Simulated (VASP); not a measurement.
Input of a VASP 6.6.1 run:

INCAR

```
SYSTEM = TbSbC2
  ALGO = Normal
  EDIFF = 1E-7
  EDIFFG = -0.04
  ENCUT = 600
  GGA = PE
  GGA_COMPAT = .FALSE.
  IBRION = 2
  ISIF = 3
  ISMEAR = 0
  LASPH = .TRUE.
  LCHARG = .FALSE.
  LMAXMIX = 6
  LREAL = .FALSE.
  LWAVE = .FALSE.
  NELM = 200
  NELMIN = 4
  NSW = 90
  PREC = Accurate
  SIGMA = 0.1
```

File KPOINTS:

```
k-points
0
G
  6 6 4
  0 0 0
```

Contents of POSCAR:

```
TbSbC2
1.0
    1.7279989400     -3.6062896100      0.0000000000
    1.7279989400      3.6062896100      0.0000000000
    0.0000000000      0.0000000000      6.8225693600
Tb Sb C
1 1 2
Direct
    0.0000000000      0.0000000000      0.5000000000
    0.5000000000      0.5000000000      0.0000000000
    0.1495920200      0.8504079800      0.0000000000
    0.8504079800      0.1495920200      0.0000000000
```

Potentials or basis: VASP PAW PBE potentials, release 64 (Tb_3, Sb, C), 4f in core.

Launch:

```bash
$ cat potpaw_PBE.64/Tb_3/POTCAR potpaw_PBE.64/Sb/POTCAR potpaw_PBE.64/C/POTCAR > POTCAR
$ mpirun -np 1 vasp_std > vasp.out
```

What does it give for the band gap on the k mesh?

Zero (bands 11 and 12 overlap by 1.33 eV).

What does it give for the relaxed volume?

19.63 Å³/atom.

Predict the space group after relaxing (to 0.1 Å).

Cmmm (No. 65).

Forces on the atoms (eV/Å):
```
Tb   0.000  0.000  0.000
Sb   0.000  0.000  0.000
C    0.000  0.033  0.000
C    0.000 -0.033  0.000
```

Caveat: a cell axis changed by over 15 % at a fixed basis, so the end point is rough; spin-orbit coupling is left out, which moves the levels of the heavy elements; the 4f electrons are frozen in the core, so they carry no moment and show no levels. Spin polarisation is off, so any magnetic state and its effect on volume and gap are missing.

Run time: the PBE cell relaxation behind this (4 atoms in its input) needed 35 min (wall time) on one MPI rank of Intel Xeon Platinum 8488C (Sapphire Rapids). The host was shared with other jobs.
